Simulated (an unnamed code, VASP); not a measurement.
## One calculation of InSb, two programs

INCAR

```
PREC = Accurate
ENCUT = 520
EDIFF = 1E-6
ISMEAR = 0
SIGMA = 0.15
LREAL = F
LASPH = T
NELM = 80
ALGO = Normal
ISIF = 2
LWAVE = F
LCHARG = F
GGA = PE
NBANDS = 16
```

File KPOINTS:

```
regular mesh
0
Gamma
  12 12 12
```

Contents of POSCAR:

```
InSb
1.0
    0.0000000000      3.4982280000      2.9799720000
    3.4982280000      0.0000000000      2.9799720000
    3.4982280000      3.4982280000      0.0000000000
In Sb
1 1
Direct
    0.0000000000      0.0000000000      0.0000000000
    0.7500000000      0.7500000000      0.7500000000
```

Input for the unnamed code:

```yaml
crystal:
  lattice:
    - [0.0, 3.498228, 2.979972]
    - [3.498228, 0.0, 2.979972]
    - [3.498228, 3.498228, 0.0]
  atoms:
    - { symbol: In, position: [0.0, 0.0, 0.0] }
    - { symbol: Sb, position: [0.75, 0.75, 0.75] }
basis:
  ecutwfc: 420
kpoints:
  mp_grid: { grid: [12, 12, 12] }
hamiltonian:
  xc: pbe
scf:
  occupations: { method: gaussian, width: 0.15 }
output:
  forces: true
  stress: true
  eigenvalues: true
```

Change from the starting cell: strain +0.080 along x and y, -0.080 along z, atoms carried along.

Alike in both runs: task single point; functional PBE; k mesh 12 × 12 × 12; occupations gaussian, width 0.15 eV; no spin polarisation.

|  | VASP | unnamed code |
| --- | --- | --- |
| version | VASP 6.6.1 | unnamed code |
| potentials or method | VASP PAW PBE potentials, release 64 (In_d, Sb) | scalar-relativistic, plane waves, PAW |
| plane-wave cutoff (eV) | 520 | 420 |
| valence electrons in the cell | 18 | 28 |

```csv
,VASP,unnamed code,unnamed code less VASP
gap on the k mesh at the Fermi level (eV),0.09,0.10,+0.004
least direct gap on the mesh (eV),0.52,0.52,0.000
pressure (GPa),-0.3,-0.2,+0.03
"traceless stress, the component that is largest in VASP (GPa)",2.01,2.01,+0.001
```

VASP's potentials hold 18 valence electrons a cell and the unnamed code's 28, so a difference there can come from the potentials and not from the codes.

Neither program's run includes spin-orbit coupling.

How long it took:

|  | unnamed code | VASP |
| --- | --- | --- |
| wall time | 20 s | not given |
| run on | 1 thread | 1 core |
| processor | Intel Xeon Platinum 8488C (Sapphire Rapids) | Intel Xeon Platinum 8259CL (Skylake/Cascade Lake) |
| launch command | `dft run input.yaml --threads 1 --pin off --max-ram 2560MiB --backend cpu --events-out ev --progress --plain --runs-dir out` | `mpirun -np 1 vasp_std > vasp.out` |

Each run was timed once on a host shared with other jobs, which can slow it. A run may also have computed things that aren't shown. The unnamed code was a development build. These times show the scale of the cost.
